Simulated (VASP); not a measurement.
# Ni (Fm-3m) in VASP: further runs

The runs below take Ni through single point, with r2SCAN, r2SCAN+U.

Everything below comes from runs of VASP 6.6.1. Logs are shortened: lines on timing, memory, paths and dates and some standing lists are left out, and cuts for length are marked.

## Step 1: The cell of the first run

The structure is cubic, space group Fm-3m (No. 225). Conventional cell: a = 3.460 Å, b = 3.460 Å, c = 3.460 Å, α = 90.00°, β = 90.00°, γ = 90.00°. Within 3.2 Å of Ni (site symmetry m-3m) lie 12 Ni at 2.45 Å.

## Step 2: Single point, r2SCAN

Contents of POSCAR:

```
Ni
1.0
    0.0000000000      1.7302411340      1.7302411340
    1.7302411340      0.0000000000      1.7302411340
    1.7302411340      1.7302411340      0.0000000000
Ni
1
Direct
    0.0000000000      0.0000000000      0.0000000000
```

Contents of INCAR.step1:

```
SYSTEM = Ni
ALGO = Normal
EDIFF = 1E-4
ENCUT = 520
GGA = PE
ISMEAR = 1
LASPH = .True.
LCHARG = .False.
LREAL = .False.
LWAVE = .True.
NBANDS = 11
NELM = 80
PREC = Accurate
SIGMA = 0.0173
```

Contents of INCAR.step2:

```
SYSTEM = Ni
ALGO = Normal
EDIFF = 1E-7
ENCUT = 520
ISIF = 2
ISMEAR = 1
ISTART = 1
LASPH = .True.
LCHARG = .True.
LELF = .True.
LMIXTAU = .True.
LREAL = .False.
LVHAR = .True.
LWAVE = .False.
METAGGA = R2SCAN
NBANDS = 11
NELM = 80
PREC = Accurate
SIGMA = 0.0173
```

Contents of KPOINTS:

```
k-points
0
Gamma
  9 9 9
  0 0 0
```

Potentials or basis: VASP PAW PBE potentials, release 64 (Ni).

Run with:

```bash
cat potpaw_PBE.64/Ni/POTCAR > POTCAR
cp INCAR.step1 INCAR
mpirun -np 1 vasp_std > vasp.out
cp INCAR.step2 INCAR
mpirun -np 1 vasp_std > vasp.out
```

OUTCAR:

```text
SYSTEM = Ni
   EDIFF = 1E-7
   ENCUT = 520
   ISIF = 2
   ISMEAR = 1
   ISTART = 1
   LASPH = .True.
   LREAL = .False.
   METAGGA = R2SCAN
   NELM = 80
   PREC = Accurate

 ion  position               nearest neighbor table
   1  0.000  0.000  0.000-

  LATTYP: Found a face centered cubic cell.
 ALAT       =     3.4604822680

  Lattice vectors:

 A1 = (   0.0000000000,   1.7302411340,   1.7302411340)
 A2 = (   1.7302411340,   0.0000000000,   1.7302411340)
 A3 = (   1.7302411340,   1.7302411340,   0.0000000000)

Analysis of symmetry for initial positions (statically):
=====================================================================
 Subroutine PRICEL returns:
 Original cell was already a primitive cell.

 Routine SETGRP: Setting up the symmetry group for a
 face centered cubic supercell.

 Subroutine GETGRP returns: Found 48 space group operations
 (whereof 48 operations were pure point group operations)
 out of a pool of 48 trial point group operations.

The static configuration has the point symmetry O_h .

Analysis of symmetry for dynamics (positions and initial velocities):
=====================================================================
 Subroutine PRICEL returns:
 Original cell was already a primitive cell.

 Routine SETGRP: Setting up the symmetry group for a
 face centered cubic supercell.

 Subroutine GETGRP returns: Found 48 space group operations
 (whereof 48 operations were pure point group operations)
 out of a pool of 48 trial point group operations.

The dynamic configuration has the point symmetry O_h .

 Subroutine INISYM returns: Found 48 space group operations
 (whereof 48 operations are pure point group operations),
 and found     1 'primitive' translations

----------------------------------------------------------------------------------------

                                     Primitive cell

  volume of cell :      10.3598

  direct lattice vectors                    reciprocal lattice vectors
     0.000000000  1.730241134  1.730241134    -0.288977062  0.288977062  0.288977062
     1.730241134  0.000000000  1.730241134     0.288977062 -0.288977062  0.288977062
     1.730241134  1.730241134  0.000000000     0.288977062  0.288977062 -0.288977062

  length of vectors
     2.446930478  2.446930478  2.446930478     0.500522954  0.500522954  0.500522954

  position of ions in fractional coordinates (direct lattice)
     0.000000000  0.000000000  0.000000000

  ion indices of the primitive-cell ions
   primitive index   ion index
                 1           1

----------------------------------------------------------------------------------------

 KPOINTS: k-points

Automatic generation of k-mesh.
 Grid dimensions read from file:
 generate k-points for:    9    9    9

 Generating k-lattice:

  Cartesian coordinates                     Fractional coordinates (reciprocal lattice)
    -0.032108562  0.032108562  0.032108562     0.111111111  0.000000000  0.000000000
     0.032108562 -0.032108562  0.032108562     0.000000000  0.111111111  0.000000000
     0.032108562  0.032108562 -0.032108562     0.000000000  0.000000000  0.111111111

  Length of vectors
     0.055613662  0.055613662  0.055613662

  Shift w.r.t. Gamma in fractional coordinates (k-lattice)
     0.000000000  0.000000000  0.000000000

 Subroutine IBZKPT returns following result:
 ===========================================

 Found     35 irreducible k-points:

 Following reciprocal coordinates:
            Coordinates               Weight
  0.000000  0.000000  0.000000      1.000000
  0.111111  0.000000  0.000000      8.000000
  0.222222  0.000000  0.000000      8.000000
  0.333333  0.000000  0.000000      8.000000
  0.444444  0.000000  0.000000      8.000000
  0.111111  0.111111  0.000000      6.000000
[... 16 lines left out ...]
 -0.333333  0.333333  0.000000     12.000000
  0.444444  0.444444  0.000000      6.000000
 [... further k-points ...]
   k-points           NKPTS =     35   k-points in BZ     NKDIM =     35   number of bands    NBANDS=     11
   number of dos      NEDOS =    301   number of ions     NIONS =      1
   total plane-waves  NPLWV =   5832
   dimension x,y,z NGX =    18 NGY =   18 NGZ =   18
   dimension x,y,z NGXF=    36 NGYF=   36 NGZF=   36
   ions per type =               1
   NGX,Y,Z   is equivalent  to a cutoff of  12.23, 12.23, 12.23 a.u.
   NGXF,Y,Z  is equivalent  to a cutoff of  24.46, 24.46, 24.46 a.u.
 SYSTEM =  Ni
   PREC   = accura    normal or accurate (medium, high low for compatibility)
   ISTART =      1    job   : 0-new  1-cont  2-samecut
   ICHARG =      0    charge: 1-file 2-atom 10-const
   ISPIN  =      1    spin polarized calculation?
   LNONCOLLINEAR =      F non collinear calculations
   LSORBIT =      F    spin-orbit coupling
   LASPH  =      T    aspherical Exc in radial PAW
   ENCUT  =  520.0 eV  38.22 Ry    6.18 a.u.   4.55  4.55  4.55*2*pi/ulx,y,z
   NELM   =     80;   NELMIN=  2; NELMDL=  0     # of ELM steps
   EDIFF  = 0.1E-06   stopping-criterion for ELM
   LREAL  =      F    real-space projection
   EDIFFG = 0.1E-05   stopping-criterion for IOM
   NSW    =      0    number of steps for IOM
   IBRION =     -1    ionic relax: 0-MD 1-quasi-New 2-CG
   NFREE  =      0    steps in history (QN), initial steepest desc. (CG)
   ISIF   =      2    stress and relaxation
   ISYM   =      2    0-nonsym 1-usesym 2-fastsym
   POTIM  = 0.5000    time-step for ionic-motion
   TEBEG  =    0.0;   TEEND  =   0.0 temperature during run
   PSTRESS=    0.0 pullay stress
   NELECT =      10.0000    total number of electrons
   NUPDOWN=      -1.0000    fix difference up-down
   EMIN   =  10.00;   EMAX   =-10.00  energy-range for DOS
   EFERMI =   0.00;   METHOD = LEGACY
   ISMEAR =     1;   SIGMA  =   0.02  broadening in eV -4-tet -1-fermi 0-gaus
   EFERMI_NEDOS =   21; number of points for ismear=-14 and -15
   IALGO  =     38    algorithm
   IMIX   =      4    mixing-type and parameters
     AMIX     =   0.40;   BMIX     =  1.00
     AMIX_MAG =   1.60;   BMIX_MAG =  1.00
  volume/ion in A,a.u.               =      10.36        69.91
  Fermi-wavevector in a.u.,A,eV,Ry     =   1.617924  3.057434 35.615686  2.617679
  Thomas-Fermi vector in A             =   2.712270
   LORBIT       =      0    0 simple, 1 ext, 2 COOP (PROOUT), +10 PAW based schemes
   METAGGA = R2SCAN    functional components
   LHFCALC =     F    Hartree Fock is set to
   AEXX    =    0.0000 exact exchange contribution
   IVDW    =     0    specifies the selected vdW correction
   LEPSILON=     F    determine dielectric tensor
   LRPA    =     F    only Hartree local field effects (RPA)
 non-spin polarized calculation
 Methfessel and Paxton  Order N= 1 SIGMA  =   0.02
  energy-cutoff  :      520.00
  volume of cell :       10.36
 maximum number of plane-waves:       290
 NGX is ok and might be reduce to    18
   NGX =  9   NGY =  9   NGZ =  9

 number of electron       9.9999993 magnetization

 Free energy of the ion-electron system (eV)
  ---------------------------------------------------
  ext. energy  EPLUGINS =         0.00000000
  ---------------------------------------------------
  free energy    TOTEN  =       -11.83926898 eV

  energy without entropy =      -11.83937310  energy(sigma->0) =      -11.83930369

 E-fermi :   9.6084     XC(G=0): -14.6967

 val. band max:        9.5890583534   @ k =  -0.4444   0.2222   0.0000
 cond. band min:       9.6133849650   @ k =   0.4444   0.1111   0.0000
 fundamental gap:      0.0243266117
 Fermi energy:         9.6083899782

 k-point     1 :       0.0000    0.0000    0.0000
  band No.  band energies     occupation
      1       0.1622      2.00000
      2       7.6477      2.00000
      3       7.6477      2.00000
      4       7.6477      2.00000
      5       8.7641      2.00000
      6       8.7641      2.00000
      7      34.8776      0.00000
      8      39.5873      0.00000
      9      39.5874      0.00000
     10      39.5875      0.00000
     11      42.5011      0.00000

 k-point     2 :       0.1111    0.0000    0.0000
  band No.  band energies     occupation
      1       0.6780      2.00000
      2       7.5071      2.00000
      3       7.7561      2.00000
      4       7.7561      2.00000
      5       8.7241      2.00000
      6       8.7241      2.00000
      7      32.7746      0.00000
      8      36.3826      0.00000
      9      38.6344      0.00000
     10      38.6345      0.00000
     11      43.7676      0.00000

 k-point     3 :       0.2222    0.0000    0.0000
  band No.  band energies     occupation
      1       2.1158      2.00000
      2       7.2500      2.00000
      3       7.8617      2.00000
      4       7.8617      2.00000
      5       8.8142      2.00000
      6       8.8142      2.00000
      7      26.9467      0.00000
      8      35.3664      0.00000
      9      37.5212      0.00000
     10      37.5213      0.00000
     11      43.7503      0.00000

 k-point     4 :       0.3333    0.0000    0.0000
  band No.  band energies     occupation
      1       3.9131      2.00000
      2       7.4757      2.00000
      3       7.7171      2.00000
      4       7.7172      2.00000
      5       9.2235      2.00000
      6       9.2235      2.00000
      7      21.3646      0.00000
      8      34.2403      0.00000
      9      36.8911      0.00000
     10      36.8912      0.00000
     11      41.1943      0.00000
[... 239 lines left out ...]
 k-point    22 :      -0.4444    0.3333    0.0000
  band No.  band energies     occupation
      1       5.5752      2.00000
      2       6.0411      2.00000
      3       8.0261      2.00000
      4       8.9261      2.00000
      5       9.6716     -0.00000
      6      14.4349      0.00000
      7      19.1814      0.00000
      8      21.9757      0.00000
      9      28.1975      0.00000
     10      32.8878      0.00000
     11      42.7737      0.00000

 k-point    23 :      -0.3333    0.3333    0.0000
  band No.  band energies     occupation
      1       6.1368      2.00000
      2       6.2548      2.00000
      3       7.3689      2.00000
      4       8.6350      2.00000
      5       9.3662      2.00000
      6      15.1487      0.00000
      7      18.0345      0.00000
      8      21.4516      0.00000
      9      30.2284      0.00000
     10      33.4588      0.00000
     11      49.0358      0.00000

 k-point    24 :       0.4444    0.4444    0.0000
  band No.  band energies     occupation
      1       4.9126      2.00000
      2       5.6528      2.00000
      3       9.5259      2.00000
      4       9.7724     -0.00000
      5       9.7724     -0.00000
      6      11.6341      0.00000
      7      21.1238      0.00000
      8      26.2210      0.00000
      9      26.2211      0.00000
     10      30.9182      0.00000
     11      35.3028      0.00000

 [... further k-points ...]

------------------------ aborting loop because EDIFF is reached ----------------------------------------

  FORCE on cell =-STRESS in cart. coord.  units (eV):
  Direction    XX          YY          ZZ          XY          YZ          ZX
  --------------------------------------------------------------------------------------
  -------------------------------------------------------------------------------------
  Total        0.0414789      0.0414789      0.0414789      0.0000000      0.0000000      0.0000000
  in kB        6.4148772      6.4148772      6.4148772      0.0000000      0.0000000      0.0000000
  external PRESSURE =       6.4148772 kB  Pullay stress =       0.0000000 kB

 VOLUME and BASIS-vectors are now :
 -----------------------------------------------------------------------------
  energy-cutoff  :      520.00
  volume of cell :       10.36
      direct lattice vectors                 reciprocal lattice vectors
     0.000000000  1.730241134  1.730241134    -0.288977062  0.288977062  0.288977062
     1.730241134  0.000000000  1.730241134     0.288977062 -0.288977062  0.288977062
     1.730241134  1.730241134  0.000000000     0.288977062  0.288977062 -0.288977062

 POSITION                                       TOTAL-FORCE (eV/Angst)
 -----------------------------------------------------------------------------------
      0.00000      0.00000      0.00000         0.000000     -0.000000      0.000000
 -----------------------------------------------------------------------------------
    total drift:                                0.000000     -0.000000      0.000000

  FREE ENERGIE OF THE ION-ELECTRON SYSTEM (eV)
  ---------------------------------------------------
  free  energy   TOTEN  =       -11.8392689844 eV

  energy  without entropy=      -11.8393731039  energy(sigma->0) =      -11.83930369
```

Wall time 10 s (1 thread of Intel Xeon 6975P-C (Granite Rapids), shared host); peak memory 0.12 GiB.

What came out:

| Quantity | Value |
| --- | --- |
| Free energy | -11.8393 eV |
| Pressure | 0.6 GPa |
| Band gap on the k mesh | zero (band 5 reaches 9.81 eV, above the bottom of band 6 at 8.72 eV) |

Levels at points of the mesh, in eV from the Fermi level:
```csv
k point,band 2,band 3,band 4,band 5,band 6,band 7,band 8,band 9
"(0.00, 0.00, 0.00)",-1.96,-1.96,-1.96,-0.84,-0.84,25.27,29.98,29.98
```

Caveat: the PAW data sets were made with another functional, which shifts forces and pressure a little; the run has no spin polarisation. Spin polarisation is off, so any magnetic state and its effect on volume and gap are missing.

## Step 3: Single point, r2SCAN+U

This run uses another cell than the first one, of 10.39 Å³/atom, 1.003 times its volume.

Contents of POSCAR:

```
Ni
1.0
    0.0000000000      1.7319493197      1.7319493197
    1.7319493197      0.0000000000      1.7319493197
    1.7319493197      1.7319493197      0.0000000000
Ni
1
Direct
    0.0000000000      0.0000000000      0.0000000000
```

Contents of INCAR.step1:

```
  PREC = Accurate
  ENCUT = 520
  ISMEAR = 1
  SIGMA = 0.0173
  LREAL = F
  LASPH = T
  NELM = 150
  LMAXMIX = 4
  LDAU = T
  LDAUTYPE = 2
  LDAUL = 2
  LDAUU = 3
  LDAUJ = 0
  NBANDS = 11
  GGA = PE
  ALGO = Normal
  EDIFF = 1E-4
  LWAVE = T
  LCHARG = F
```

Contents of INCAR.step2:

```
  PREC = Accurate
  ENCUT = 520
  EDIFF = 1E-7
  ISMEAR = 1
  SIGMA = 0.0173
  LREAL = F
  LASPH = T
  NELM = 150
  ALGO = Normal
  ISIF = 2
  LWAVE = F
  LCHARG = F
  LMAXMIX = 4
  LDAU = T
  LDAUTYPE = 2
  LDAUL = 2
  LDAUU = 3
  LDAUJ = 0
  LDAUPRINT = 1
  METAGGA = R2SCAN
  LMIXTAU = T
  NBANDS = 11
  ISTART = 1
```

Contents of KPOINTS:

```
Automatic mesh
0
Gamma
  11 11 11
```

Potentials or basis: VASP PAW PBE potentials, release 64 (Ni).

Run with:

```bash
cat potpaw_PBE.64/Ni/POTCAR > POTCAR
cp INCAR.step1 INCAR
mpirun -np 1 vasp_std > vasp.out
cp INCAR.step2 INCAR
mpirun -np 1 vasp_std > vasp.out
```

Run time: 14 s. Hardware: 1 thread of Intel Xeon 6975P-C (Granite Rapids), shared host; peak memory 0.12 GiB.

The run converged. Its results:

| Quantity | Value |
| --- | --- |
| Free energy | -9.8830 eV |
| Pressure | -7.1 GPa |
| Band gap on the k mesh | zero (band 5 reaches 9.28 eV, above the bottom of band 6 at 7.85 eV) |

Levels at points of the mesh, in eV from the Fermi level:
```tsv
k point	band 3	band 4	band 5	band 6	band 7	band 8
(0.00, 0.00, 0.00)	-1.98	-1.98	-1.17	-1.17	25.73	30.41
```

Eigenvalues of the final occupation matrices:
```csv
site,spin,trace,eigenvalues
site 1 d,1,4.27,0.81 0.81 0.81 0.91 0.91
site 1 d,2,4.27,0.81 0.81 0.81 0.91 0.91
```

Caveat: the PAW data sets were made with another functional, which shifts forces and pressure a little; the run has no spin polarisation; U without spin polarisation on a metal has little footing; the U is typed as a test and isn't derived for this compound.
